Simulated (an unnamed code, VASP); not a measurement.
## TiGePd3 in VASP and in the unnamed code

File INCAR:

```
PREC = Accurate
ENCUT = 600
EDIFF = 1E-6
ISMEAR = 0
SIGMA = 0.1
LREAL = F
LASPH = T
NELM = 150
ALGO = Normal
ISIF = 3
LWAVE = F
LCHARG = F
ISPIN = 2
MAGMOM = 1.07 0 0 0 0
LORBIT = 11
LMAXMIX = 4
GGA = PE
IBRION = 2
NSW = 100
EDIFFG = -0.01
KPAR = 4
```

File KPOINTS:

```
regular mesh
0
Gamma
  8 8 8
```

File POSCAR:

```
TiGePd3
1.0
    4.9466421075      0.0000000000      0.0000000000
    0.0000000000      4.9466421075      0.0000000000
    0.0000000000      0.0000000000      4.7213934241
Ti Ge Pd
1 1 3
Direct
    0.0000000000      0.0000000000      0.5000000000
    0.5000000000      0.5000000000      0.5000000000
    0.0000000000      0.5000000000      0.5000000000
    0.5000000000      0.0000000000      0.5000000000
    0.5000000000      0.5000000000      0.0000000000
```

Input for the unnamed code:

```yaml
crystal:
  lattice:
    - [4.9466421075, 0.0, 0.0]
    - [0.0, 4.9466421075, 0.0]
    - [0.0, 0.0, 4.7213934241]
  atoms:
    - { symbol: Ti, position: [0.0, 0.0, 0.5], spin: 1.07 }
    - { symbol: Ge, position: [0.5, 0.5, 0.5] }
    - { symbol: Pd, position: [0.0, 0.5, 0.5] }
    - { symbol: Pd, position: [0.5, 0.0, 0.5] }
    - { symbol: Pd, position: [0.5, 0.5, 0.0] }
basis:
  ecutwfc: 420
kpoints:
  mp_grid: { grid: [8, 8, 8] }
hamiltonian:
  xc: pbe
scf:
  occupations: { method: gaussian, width: 0.1 }
output:
  forces: true
  stress: true
  eigenvalues: true
  populations: true
  write_density: true
  write_potential: true
  elf: true
  volumetric_format: npy
magnetization:
  spin_polarized: true
relax:
  adjacent_minimum: "off"
  f_tol: 0.01
  max_steps: 80
  cell: { stress_tol: 0.05 }
```

Alike in both runs: task relaxation of cell and atoms; functional PBE; k mesh 8 × 8 × 8; occupations gaussian, width 0.1 eV; collinear spin.

|  | VASP | unnamed code |
| --- | --- | --- |
| version | VASP 6.6.1 | unnamed code |
| potentials or method | VASP PAW PBE potentials, release 64 (Ti_sv, Ge_d, Pd) | scalar-relativistic, plane waves, PAW |
| plane-wave cutoff (eV) | 600 | 420 |
| valence electrons in the cell | 56 | 80 |

|  | VASP | unnamed code | unnamed code less VASP |
| --- | --- | --- | --- |
| gap on the k mesh at the Fermi level, each at its own relaxed structure (eV) | none | none | - |
| net moment per atom (μB) | 0.00 | 0.24 | +0.245 |
| size of the moment on the site where the two differ most (μB) | 0.00 | 0.97 | +0.974 |
| relaxed volume (Å³/atom) | 23.18 | 23.19 | +0.006 |
| relaxed length of the cell vector where the two differ most in proportion (Å) | 4.745 | 4.711 | -0.0338 |

The net moments are unlike, so the other rows may belong to different states. Site moments also hang on the region over which each program counts them. A gap of «none» marks a metal or a gap that the smearing closes. VASP's potentials hold 56 valence electrons a cell and the unnamed code's 80, so a difference there can come from the potentials and not from the codes.

Time and hardware:

|  | VASP | unnamed code |
| --- | --- | --- |
| wall time | not given | 14 min |
| run on | 4 cores (one MPI rank each) | 1 thread |
| processor | Intel Xeon 6975P-C (Granite Rapids) | Intel Xeon at 2.5 GHz (Skylake/Cascade Lake) |
| launch command | `mpirun -np 4 vasp_std > vasp.out` | `dft run input.yaml --threads 1 --pin off --max-ram 2560MiB --backend cpu --events-out ev --progress --plain --runs-dir out` |

Each time is that of a single run on a host shared with other jobs, which can slow it. The unnamed code's time covers its whole relaxation, of 4 steps. The unnamed code was a development build.
